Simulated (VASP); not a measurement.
# SiBiB3 (P1) in VASP: single point with PBE

Aim: the single point of SiBiB3 with PBE.

Program: VASP 6.6.1. These are calculated values, not measurements. Logs are shortened: lines on timing, memory, paths and dates and some standing lists are left out, and cuts for length are marked.

### Step 1. The cell of the first run

The typed cell holds 5 atoms: a = 4.403 Å, b = 4.308 Å, c = 4.358 Å, α = 87.30°, β = 89.38°, γ = 87.46°.

### Step 2. Single point, PBE

INCAR

```
ALGO = Normal
EDIFF = 1E-6
ENCUT = 500
GGA = PE
GGA_COMPAT = F
ISIF = 2
ISMEAR = -1
LASPH = T
LCHARG = F
LREAL = F
LWAVE = F
NBANDS = 22
NELM = 120
PREC = Accurate
SIGMA = 0.15
```

KPOINTS

```
Automatic mesh
0
Gamma
  2 2 2
  0.5 0.5 0.5
```

POSCAR

```
SiBiB3
1.0
   -0.9207179369      3.5457705676      2.4420099274
    1.6553198381      2.6870719646     -2.9327873691
   -3.8255461034      0.4661651395     -2.0341606583
Si B Bi
1 3 1
Direct
    0.2495300000      0.4376120000      0.9802170000
    0.7671420000      0.4341350000      0.9845030000
    0.2468320000      0.9404370000      0.9709420000
    0.2234070000      0.4429030000      1.4677130000
    0.7433310000      0.9361160000      1.4895520000
```

Potentials or basis: VASP PAW PBE potentials, release 64 (Si, B, Bi_d).

Launch:

```
> cat potpaw_PBE.64/Si/POTCAR potpaw_PBE.64/B/POTCAR potpaw_PBE.64/Bi_d/POTCAR > POTCAR
> mpirun -np 1 vasp_std > vasp.out
```

OUTCAR:

```text
EDIFF = 1E-6
   ENCUT = 500
   GGA = PE
   ISIF = 2
   ISMEAR = -1
   LASPH = T
   LREAL = F
   NELM = 120
   PREC = Accurate

 ion  position               nearest neighbor table
   1  0.250  0.438  0.980-   2 2.12   4 2.13   3 2.14   3 2.16   4 2.24   2 2.28
   2  0.767  0.434  0.985-   1 2.12   1 2.28   5 2.98   5 3.00
   3  0.247  0.940  0.971-   1 2.14   1 2.16   5 3.01
   4  0.223  0.443  0.468-   1 2.13   1 2.24   5 2.93
   5  0.743  0.936  0.490-   4 2.93   2 2.98   2 3.00   3 3.01

  LATTYP: Found a triclinic cell.
 ALAT       =     6.0217754763
 B/A-ratio  =     0.7154579218
 C/A-ratio  =     1.0231225825
 COS(alpha) =     0.0016619957
 COS(beta)  =     0.5180562796
 COS(gamma) =     0.6830122942

  Lattice vectors:

 A1 = (  -2.5760377750,   0.8586986030,   5.3747972965)
 A2 = (  -1.6553198381,  -2.6870719646,   2.9327873691)
 A3 = (   2.9048281665,   3.0796054281,   4.4761705857)

Analysis of symmetry for initial positions (statically):
=====================================================================
 Subroutine PRICEL returns:
 Original cell was already a primitive cell.

 Routine SETGRP: Setting up the symmetry group for a
 triclinic supercell.

 Subroutine GETGRP returns: Found  1 space group operations
 (whereof  1 operations were pure point group operations)
 out of a pool of  2 trial point group operations.

The static configuration has the point symmetry C_1 .

Analysis of symmetry for dynamics (positions and initial velocities):
=====================================================================
 Subroutine PRICEL returns:
 Original cell was already a primitive cell.

 Routine SETGRP: Setting up the symmetry group for a
 triclinic supercell.

 Subroutine GETGRP returns: Found  1 space group operations
 (whereof  1 operations were pure point group operations)
 out of a pool of  2 trial point group operations.

The dynamic configuration has the point symmetry C_1 .

 Subroutine INISYM returns: Found  1 space group operations
 (whereof  1 operations are pure point group operations),
 and found     1 'primitive' translations

----------------------------------------------------------------------------------------

                                     Primitive cell

  volume of cell :      82.4820

  direct lattice vectors                    reciprocal lattice vectors
    -0.920717937  3.545770568  2.442009927    -0.049692954  0.176847128  0.133982856
     1.655319838  2.687071965 -2.932787369     0.101246936  0.135968013 -0.159250584
    -3.825546103  0.466165139 -2.034160658    -0.205630967  0.016270677 -0.101154465

  length of vectors
     4.402683605  4.308326968  4.357742823     0.227366889  0.232591898  0.229741279

  position of ions in fractional coordinates (direct lattice)
     0.249530000  0.437612000  0.980217000
     0.767142000  0.434135000  0.984503000
     0.246832000  0.940437000  0.970942000
     0.223407000  0.442903000  0.467713000
     0.743331000  0.936116000  0.489552000

  ion indices of the primitive-cell ions
   primitive index   ion index
                 1           1
                 2           2
                 3           3
                 4           4
                 5           5

----------------------------------------------------------------------------------------

 KPOINTS: Automatic mesh

Automatic generation of k-mesh.
 Grid dimensions read from file:
 generate k-points for:    2    2    2

 Generating k-lattice:

  Cartesian coordinates                     Fractional coordinates (reciprocal lattice)
    -0.024846477  0.088423564  0.066991428     0.500000000  0.000000000  0.000000000
     0.050623468  0.067984006 -0.079625292     0.000000000  0.500000000  0.000000000
    -0.102815483  0.008135339 -0.050577233     0.000000000  0.000000000  0.500000000

  Length of vectors
     0.113683444  0.116295949  0.114870640

  Shift w.r.t. Gamma in fractional coordinates (k-lattice)
     0.500000000  0.500000000  0.500000000

 Subroutine IBZKPT returns following result:
 ===========================================

 Found      4 irreducible k-points:

 Following reciprocal coordinates:
            Coordinates               Weight
  0.250000  0.250000  0.250000      2.000000
 -0.250000  0.250000  0.250000      2.000000
  0.250000 -0.250000  0.250000      2.000000
 -0.250000 -0.250000  0.250000      2.000000
   k-points           NKPTS =      4   k-points in BZ     NKDIM =      4   number of bands    NBANDS=     22
   number of dos      NEDOS =    301   number of ions     NIONS =      5
   total plane-waves  NPLWV =  32768
   dimension x,y,z NGX =    32 NGY =   32 NGZ =   32
   dimension x,y,z NGXF=    64 NGYF=   64 NGZF=   64
   ions per type =               1   3   1
   NGX,Y,Z   is equivalent  to a cutoff of  12.08, 12.35, 12.21 a.u.
   NGXF,Y,Z  is equivalent  to a cutoff of  24.17, 24.70, 24.42 a.u.
 SYSTEM =  unknown system
   PREC   = accura    normal or accurate (medium, high low for compatibility)
   ISTART =      0    job   : 0-new  1-cont  2-samecut
   ICHARG =      2    charge: 1-file 2-atom 10-const
   ISPIN  =      1    spin polarized calculation?
   LNONCOLLINEAR =      F non collinear calculations
   LSORBIT =      F    spin-orbit coupling
   LASPH  =      T    aspherical Exc in radial PAW
   ENCUT  =  500.0 eV  36.75 Ry    6.06 a.u.   8.03  7.86  7.95*2*pi/ulx,y,z
   NELM   =    120;   NELMIN=  2; NELMDL= -5     # of ELM steps
   EDIFF  = 0.1E-05   stopping-criterion for ELM
   LREAL  =      F    real-space projection
   EDIFFG = 0.1E-04   stopping-criterion for IOM
   NSW    =      0    number of steps for IOM
   IBRION =     -1    ionic relax: 0-MD 1-quasi-New 2-CG
   NFREE  =      0    steps in history (QN), initial steepest desc. (CG)
   ISIF   =      2    stress and relaxation
   ISYM   =      2    0-nonsym 1-usesym 2-fastsym
   POTIM  = 0.5000    time-step for ionic-motion
   TEBEG  =    0.0;   TEEND  =   0.0 temperature during run
   PSTRESS=    0.0 pullay stress
   NELECT =      28.0000    total number of electrons
   NUPDOWN=      -1.0000    fix difference up-down
   EMIN   =  10.00;   EMAX   =-10.00  energy-range for DOS
   EFERMI =   0.00;   METHOD = LEGACY
   ISMEAR =    -1;   SIGMA  =   0.15  broadening in eV -4-tet -1-fermi 0-gaus
   EFERMI_NEDOS =   21; number of points for ismear=-14 and -15
   IALGO  =     38    algorithm
   IMIX   =      4    mixing-type and parameters
     AMIX     =   0.40;   BMIX     =  1.00
     AMIX_MAG =   1.60;   BMIX_MAG =  1.00
  volume/ion in A,a.u.               =      16.50       111.32
  Fermi-wavevector in a.u.,A,eV,Ry     =   1.142022  2.158109 17.744914  1.304214
  Thomas-Fermi vector in A             =   2.278721
   LORBIT       =      0    0 simple, 1 ext, 2 COOP (PROOUT), +10 PAW based schemes
   GGA     = PE    functional components
   LHFCALC =     F    Hartree Fock is set to
   AEXX    =    0.0000 exact exchange contribution
   IVDW    =     0    specifies the selected vdW correction
   LEPSILON=     F    determine dielectric tensor
   LRPA    =     F    only Hartree local field effects (RPA)
 non-spin polarized calculation
  energy-cutoff  :      500.00
  volume of cell :       82.48
 maximum number of plane-waves:      2107
   NGX = 17   NGY = 15   NGZ = 15

 number of electron      28.0000007 magnetization

 Free energy of the ion-electron system (eV)
  ---------------------------------------------------
  ext. energy  EPLUGINS =         0.00000000
  ---------------------------------------------------
  free energy    TOTEN  =       -21.03337894 eV

  energy without entropy =      -20.74182838  energy(sigma->0) =      -20.88760366

 E-fermi :   5.5995     XC(G=0): -10.2357

 val. band max:        5.3291776600   @ k =   0.2500  -0.2500   0.2500
 cond. band min:       5.6716188250   @ k =   0.2500   0.2500   0.2500
 fundamental gap:      0.3424411650
 Fermi energy:         5.5994670937

 k-point     1 :       0.2500    0.2500    0.2500
  band No.  band energies     occupation
      1     -17.7948      2.00000
      2     -17.7924      2.00000
      3     -17.7818      2.00000
      4     -17.7752      2.00000
      5     -17.7714      2.00000
      6      -6.0738      2.00000
[... 14 lines left out ...]
     21      11.3396      0.00000
     22      11.4992      0.00000

 k-point     2 :      -0.2500    0.2500    0.2500
  band No.  band energies     occupation
      1     -17.7947      2.00000
      2     -17.7923      2.00000
      3     -17.7820      2.00000
      4     -17.7751      2.00000
      5     -17.7715      2.00000
      6      -5.9902      2.00000
[... 14 lines left out ...]
     21      10.8940      0.00000
     22      11.2907      0.00000

 k-point     3 :       0.2500   -0.2500    0.2500
  band No.  band energies     occupation
      1     -17.7950      2.00000
      2     -17.7921      2.00000
      3     -17.7820      2.00000
      4     -17.7751      2.00000
      5     -17.7716      2.00000
      6      -5.9325      2.00000
[... 14 lines left out ...]
     21      10.6344      0.00000
     22      10.9343      0.00000

 k-point     4 :      -0.2500   -0.2500    0.2500
  band No.  band energies     occupation
      1     -17.7948      2.00000
      2     -17.7923      2.00000
      3     -17.7819      2.00000
      4     -17.7752      2.00000
      5     -17.7715      2.00000
      6      -5.9857      2.00000
[... 14 lines left out ...]
     21      10.8385      0.00000
     22      11.2581      0.00000

------------------------ aborting loop because EDIFF is reached ----------------------------------------

  FORCE on cell =-STRESS in cart. coord.  units (eV):
  Direction    XX          YY          ZZ          XY          YZ          ZX
  --------------------------------------------------------------------------------------
  -------------------------------------------------------------------------------------
  Total       -5.9688129     -5.2560403     -6.7560322     -1.7234363      1.8820876      0.8342273
  in kB     -115.9416595   -102.0963540   -131.2330612    -33.4770192     36.5587532     16.2045122
  external PRESSURE =    -116.4236916 kB  Pullay stress =       0.0000000 kB

 VOLUME and BASIS-vectors are now :
 -----------------------------------------------------------------------------
  energy-cutoff  :      500.00
  volume of cell :       82.48
      direct lattice vectors                 reciprocal lattice vectors
    -0.920717937  3.545770568  2.442009927    -0.049692954  0.176847128  0.133982856
     1.655319838  2.687071965 -2.932787369     0.101246936  0.135968013 -0.159250584
    -3.825546103  0.466165139 -2.034160658    -0.205630967  0.016270677 -0.101154465

 POSITION                                       TOTAL-FORCE (eV/Angst)
 -----------------------------------------------------------------------------------
     -3.25522      2.51761     -2.66799        -0.070483      0.024307     -0.078138
     -3.75395      4.34560     -1.40249         0.058478     -0.096998      0.205305
     -2.38492      3.85485     -4.13039         0.259825      0.027627      0.037528
     -1.26181      2.20029     -1.70478         0.123175     -0.062938      0.040042
     -1.00763      5.37930     -1.92603        -0.370994      0.108001     -0.204737
 -----------------------------------------------------------------------------------
    total drift:                               -0.000006     -0.000168     -0.000299

  FREE ENERGIE OF THE ION-ELECTRON SYSTEM (eV)
  ---------------------------------------------------
  free  energy   TOTEN  =       -21.0333789377 eV

  energy  without entropy=      -20.7418283822  energy(sigma->0) =      -20.88760366
```

Run time: 7.9 s. Hardware: 1 thread of AMD EPYC 7R13 (Zen 3), shared host; peak memory 0.14 GiB.

What came out:

```yaml
Free_energy: -21.0334 eV
Pressure: -11.6 GPa
Largest_force: 0.437 eV/Å
Band_gap_on_the_k_mesh: 0.34 eV (least direct gap 0.40 eV)
```

Forces in eV/Å, atoms in the order of the input:
```
Si  -0.070  0.024 -0.078
B    0.058 -0.097  0.205
B    0.260  0.028  0.038
B    0.123 -0.063  0.040
Bi  -0.371  0.108 -0.205
```

Levels at points of the mesh, in eV from the valence-band top:
```csv
k point,band 11,band 12,band 13,band 14,band 15,band 16,band 17,band 18
"(0.25, 0.25, 0.25)",-2.19,-1.97,-0.27,-0.06,0.34,0.62,2.83,3.17
```

Caveat: the k points lie up to 0.73 Å⁻¹ apart; spin-orbit coupling is left out, which moves the levels of the heavy elements; a shifted mesh leaves out Γ, where band edges can lie. A k mesh can miss the band edges.
